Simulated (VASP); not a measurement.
# InAs (F-43m) in VASP: elastic constants with PBEsol

Aim: the elastic constants of InAs with PBEsol.

Program: VASP 6.6.1. These are calculated values, not measurements. Logs are shortened: lines on timing, memory, paths and dates and some standing lists are left out, and cuts for length are marked.

### Step 1. The cell of the first run

Symmetry: F-43m, No. 216, cubic system. Conventional cell: a = 5.963 Å, b = 5.963 Å, c = 5.963 Å, α = 90.00°, β = 90.00°, γ = 90.00°. In (site symmetry -43m) has 4 As at 2.58 Å within 3.4 Å. As (site symmetry -43m) has 4 In at 2.58 Å within 3.4 Å.

### Step 2. Elastic constants, PBEsol

INCAR

```
ALGO     = Normal         # electronic algorithm
EDIFF    = 1E-8           # SCF threshold, eV
ENCUT    = 600            # plane-wave cutoff, eV
GGA      = PS             # functional
IBRION   = 6              # ionic algorithm
ISIF     = 3              # what is computed and relaxed
ISMEAR   = -1             # smearing method
LASPH    = T              # aspherical terms in the spheres
LCHARG   = F              # write CHGCAR
LREAL    = F              # projectors in reciprocal space
LWAVE    = F              # write WAVECAR
NELM     = 80             # most SCF steps
NFREE    = 2            
NSW      = 1              # ionic steps
POTIM    = 0.015          # step
PREC     = Accurate       # precision mode
SIGMA    = 0.08           # smearing width, eV
```

KPOINTS

```
k-points
0
Gamma
  14 14 14
```

POSCAR

```
InAs
1.0
    0.0000000000      2.9815055826      2.9815055826
    2.9815055826      0.0000000000      2.9815055826
    2.9815055826      2.9815055826      0.0000000000
In As
1 1
Direct
    0.0000000000      0.0000000000      0.0000000000
    0.7500000000      0.7500000000      0.7500000000
```

Potentials or basis: VASP PAW PBE potentials, release 64 (In_d, As).

Run with:

```bash
$ cat potpaw_PBE.64/In_d/POTCAR potpaw_PBE.64/As/POTCAR > POTCAR
$ mpirun -np 1 vasp_std > vasp.out
```

OUTCAR:

```text
EDIFF = 1E-8
   ENCUT = 600
   GGA = PS
   IBRION = 6
   ISIF = 3
   ISMEAR = -1
   LASPH = T
   LREAL = F
   NELM = 80
   NFREE = 2
   NSW = 1
   POTIM = 0.015
   PREC = Accurate

 ion  position               nearest neighbor table
   1  0.000  0.000  0.000-   2 2.58   2 2.58   2 2.58   2 2.58
   2  0.750  0.750  0.750-   1 2.58   1 2.58   1 2.58   1 2.58

  LATTYP: Found a face centered cubic cell.
 ALAT       =     5.9630111652

  Lattice vectors:

 A1 = (   0.0000000000,   2.9815055826,   2.9815055826)
 A2 = (   2.9815055826,   0.0000000000,   2.9815055826)
 A3 = (   2.9815055826,   2.9815055826,   0.0000000000)

Analysis of symmetry for initial positions (statically):
=====================================================================
 Subroutine PRICEL returns:
 Original cell was already a primitive cell.

 Routine SETGRP: Setting up the symmetry group for a
 face centered cubic supercell.

 Subroutine GETGRP returns: Found 24 space group operations
 (whereof 24 operations were pure point group operations)
 out of a pool of 48 trial point group operations.

The static configuration has the point symmetry T_d .

Analysis of symmetry for dynamics (positions and initial velocities):
=====================================================================
 Subroutine PRICEL returns:
 Original cell was already a primitive cell.

 Routine SETGRP: Setting up the symmetry group for a
 face centered cubic supercell.

 Subroutine GETGRP returns: Found 24 space group operations
 (whereof 24 operations were pure point group operations)
 out of a pool of 48 trial point group operations.

The dynamic configuration has the point symmetry T_d .

 Subroutine INISYM returns: Found 24 space group operations
 (whereof 24 operations are pure point group operations),
 and found     1 'primitive' translations

----------------------------------------------------------------------------------------

                                     Primitive cell

  volume of cell :      53.0074

  direct lattice vectors                    reciprocal lattice vectors
     0.000000000  2.981505583  2.981505583    -0.167700508  0.167700508  0.167700508
     2.981505583  0.000000000  2.981505583     0.167700508 -0.167700508  0.167700508
     2.981505583  2.981505583  0.000000000     0.167700508  0.167700508 -0.167700508

  length of vectors
     4.216485631  4.216485631  4.216485631     0.290465800  0.290465800  0.290465800

  position of ions in fractional coordinates (direct lattice)
     0.000000000  0.000000000  0.000000000
     0.750000000  0.750000000  0.750000000

  ion indices of the primitive-cell ions
   primitive index   ion index
                 1           1
                 2           2

----------------------------------------------------------------------------------------

 KPOINTS: k-points

Automatic generation of k-mesh.
 Grid dimensions read from file:
 generate k-points for:   14   14   14

 Generating k-lattice:

  Cartesian coordinates                     Fractional coordinates (reciprocal lattice)
[... 111 lines left out ...]
------------------------ aborting loop because EDIFF is reached ----------------------------------------

  FORCE on cell =-STRESS in cart. coord.  units (eV):
  Direction    XX          YY          ZZ          XY          YZ          ZX
  --------------------------------------------------------------------------------------
  -------------------------------------------------------------------------------------
  Total        1.3643959      1.3643959      1.3643959      0.0000000     -0.0000000      0.0000000
  in kB       41.2395686     41.2395686     41.2395686      0.0000000     -0.0000000      0.0000000
  external PRESSURE =      41.2395686 kB  Pullay stress =       0.0000000 kB
[... 89 lines left out ...]
  FREE ENERGIE OF THE ION-ELECTRON SYSTEM (eV)
  ---------------------------------------------------
  free  energy   TOTEN  =        -8.4248428191 eV

  energy  without entropy=       -8.4245449606  energy(sigma->0) =       -8.42469389

[... ionic steps 4 to 14 ...]

--------------------------------------- Ionic step       15  -------------------------------------------

 number of electron      18.0000000 magnetization

------------------------ aborting loop because EDIFF is reached ----------------------------------------
[... 67 lines left out ...]
--------------------------------------- Ionic step       17  -------------------------------------------

 number of electron      17.9999999 magnetization

 Free energy of the ion-electron system (eV)
  ---------------------------------------------------
  ext. energy  EPLUGINS =         0.00000000
  ---------------------------------------------------
  free energy    TOTEN  =        -8.44795008 eV

  energy without entropy =       -8.44764477  energy(sigma->0) =       -8.44779743

 E-fermi :   5.0387     XC(G=0):  -9.4687

 val. band max:        4.8381532861   @ k =   0.0000   0.0000   0.0000
 cond. band min:       5.6000512428   @ k =   0.0000   0.0714   0.0000
 fundamental gap:      0.7618979567
 Fermi energy:         5.0386769956

 k-point     1 :       0.0000    0.0000    0.0000
  band No.  band energies     occupation
      1      -9.6236      2.00000
      2      -9.6202      2.00000
      3      -9.6159      2.00000
      4      -9.4730      2.00000
      5      -9.4729      2.00000
      6      -7.3644      2.00000
      7       4.7385      1.95413
      8       4.7780      1.92592
      9       4.8092      1.89254
     10       4.8382      1.84920
     11       8.6581      0.00000
     12       8.6789      0.00000
     13       8.7014      0.00000
[... 354 lines left out ...]
  band No.  band energies     occupation
      1      -9.7218      2.00000
      2      -9.5898      2.00000
      3      -9.5844      2.00000
      4      -9.4850      2.00000
      5      -9.4631      2.00000
      6      -6.5809      2.00000
      7       1.0225      2.00000
      8       3.4773      2.00000
      9       3.6011      2.00000
     10       7.1724      0.00000
     11       8.1424      0.00000
     12      10.1202      0.00000
     13      10.3766      0.00000

 [... further k-points ...]

------------------------ aborting loop because EDIFF is reached ----------------------------------------

  FORCE on cell =-STRESS in cart. coord.  units (eV):
  Direction    XX          YY          ZZ          XY          YZ          ZX
  --------------------------------------------------------------------------------------
  -------------------------------------------------------------------------------------
  Total        1.3641573      1.3670806      1.3670806      0.0000000     -0.1504473      0.0000000
  in kB       41.2323577     41.3207148     41.3207148      0.0000000     -4.5473473      0.0000000
  external PRESSURE =      41.2912624 kB  Pullay stress =       0.0000000 kB
[... 17 lines left out ...]
  FREE ENERGIE OF THE ION-ELECTRON SYSTEM (eV)
  ---------------------------------------------------
  free  energy   TOTEN  =        -8.4479500847 eV

  energy  without entropy=       -8.4476447700  energy(sigma->0) =       -8.44779743

 INTERNAL STRAIN TENSORS FROM STRAINED CELLS
 ============================================

 INTERNAL STRAIN TENSOR FOR ION    1 for displacements in x,y,z  (eV/Angst):
          X           Y           Z          XY          YZ          ZX
  --------------------------------------------------------------------------------
  x     0.00000    -0.00000    -0.00000     0.00000   -10.04044    -0.00000
  y    -0.00000     0.00000    -0.00000     0.00000     0.00000   -10.04034
  z    -0.00000    -0.00000    -0.00000   -10.04078    -0.00000    -0.00000

 INTERNAL STRAIN TENSORS FROM DISPLACED ATOMS
 ============================================

 INTERNAL STRAIN TENSOR FOR ION    1 for displacements in x,y,z  (eV/Angst):
          X           Y           Z          XY          YZ          ZX
  --------------------------------------------------------------------------------
  x    -0.00000    -0.00000    -0.00000     0.00000   -10.03666     0.00000
  y     0.00000    -0.00000     0.00000     0.00000     0.00000   -10.03666
  z    -0.00000    -0.00000    -0.00000   -10.03666     0.00000     0.00000

 INTERNAL STRAIN TENSOR FOR ION    2 for displacements in x,y,z  (eV/Angst):
          X           Y           Z          XY          YZ          ZX
  --------------------------------------------------------------------------------
  x     0.00000     0.00000     0.00000     0.00000    10.03034     0.00000
  y     0.00000     0.00000     0.00000     0.00000     0.00000    10.03034
  z     0.00000     0.00000     0.00000    10.03034     0.00000     0.00000

 Eigenvectors and eigenvalues of the dynamical matrix
 ----------------------------------------------------

   1 f  =    6.818467 THz    42.841689 2PiTHz  227.439564 cm-1    28.198899 meV
             X         Y         Z           dx          dy          dz
      0.000000  0.000000  0.000000    -0.628386   -0.000000   -0.000000
      4.472258  4.472258  4.472258     0.777901   -0.000000   -0.000000
[... 21 lines left out ...]
   6 f/i=    0.000049 THz     0.000310 2PiTHz    0.001647 cm-1     0.000204 meV
             X         Y         Z           dx          dy          dz
      0.000000  0.000000  0.000000     0.000914    0.406528    0.663223
      4.472258  4.472258  4.472258     0.000738    0.328392    0.535749

--------------------------------------------------------------------------------------------------------

 ELASTIC MODULI CONTR FROM IONIC RELAXATION (kBar)
 Direction    XX          YY          ZZ          XY          YZ          ZX
 --------------------------------------------------------------------------------
 XX          -0.0000     -0.0000     -0.0000     -0.0000     -0.0000      0.0000
 YY          -0.0000     -0.0000     -0.0000     -0.0000     -0.0000     -0.0000
 ZZ          -0.0000     -0.0000     -0.0000     -0.0000     -0.0000      0.0000
 XY          -0.0000     -0.0000     -0.0000   -352.8108      0.0000      0.0000
 YZ          -0.0000     -0.0000     -0.0000      0.0000   -352.8108      0.0000
 ZX           0.0000     -0.0000      0.0000      0.0000      0.0000   -352.8108
 --------------------------------------------------------------------------------

 TOTAL ELASTIC MODULI (kBar)
 Direction    XX          YY          ZZ          XY          YZ          ZX
 --------------------------------------------------------------------------------
 XX         921.4717    595.9028    595.9028     -0.0000     -0.0000     -0.0000
 YY         595.9028    921.4717    595.9028     -0.0000     -0.0000      0.0000
 ZZ         595.9028    595.9028    921.4717     -0.0000     -0.0000     -0.0000
 XY          -0.0000     -0.0000     -0.0000    364.6072      0.0000      0.0000
 YZ          -0.0000     -0.0000     -0.0000      0.0000    364.6072      0.0000
 ZX          -0.0000      0.0000     -0.0000      0.0000      0.0000    364.6072
 --------------------------------------------------------------------------------
```

It took 1.9 h on 1 thread of Oxide Virtual Turin-like, shared host; peak memory 1.1 GiB.

What came out:

- Elastic constants C11, C12, C44: 96, 64, 36 GPa
- Voigt bulk modulus: 75 GPa
- Highest phonon frequency at Γ, LO-TO splitting left out: 227 cm⁻¹

Phonon frequencies in cm⁻¹ (negative: imaginary):
| q point | frequencies |
| --- | --- |
| (0.000, 0.000, 0.000) | 0 0 0 227 227 227 |

Elastic tensor in Voigt notation (GPa, in the Cartesian axes of the cell as first typed):
```
96 64 64  0  0  0
64 96 64  0  0  0
64 64 96  0  0  0
 0  0  0 36  0  0
 0  0  0  0 36  0
 0  0  0  0  0 36
```

Clamped-ion elastic tensor (GPa):
```
96 64 64  0  0  0
64 96 64  0  0  0
64 64 96  0  0  0
 0  0  0 72  0  0
 0  0  0  0 72  0
 0  0  0  0  0 72
```

Pressure term: the cell is under a pressure of 4.1 GPa, the mean of the first three numbers on OUTCAR's first "in kB" line. By convention, VASP's IBRION = 6 tables give the curvature of the energy in logarithmic strain, while the moduli and stability follow from the slopes of stress against strain. In a stressed cell the two differ by the pressure in the nine constants of the upper-left block (C11, C12, …, C33). So 4.1 GPa was added to those nine, and the others, such as C44, are unchanged. That makes C11 96 GPa in place of 92, and the Voigt bulk modulus 75 GPa in place of 70. The table in the OUTCAR excerpt is as VASP printed it.

Caveat: the cell is under stress, which shifts elastic constants; the PAW data sets were made with another functional, which shifts forces and pressure a little; spin-orbit coupling is left out, which moves the levels of the heavy elements.
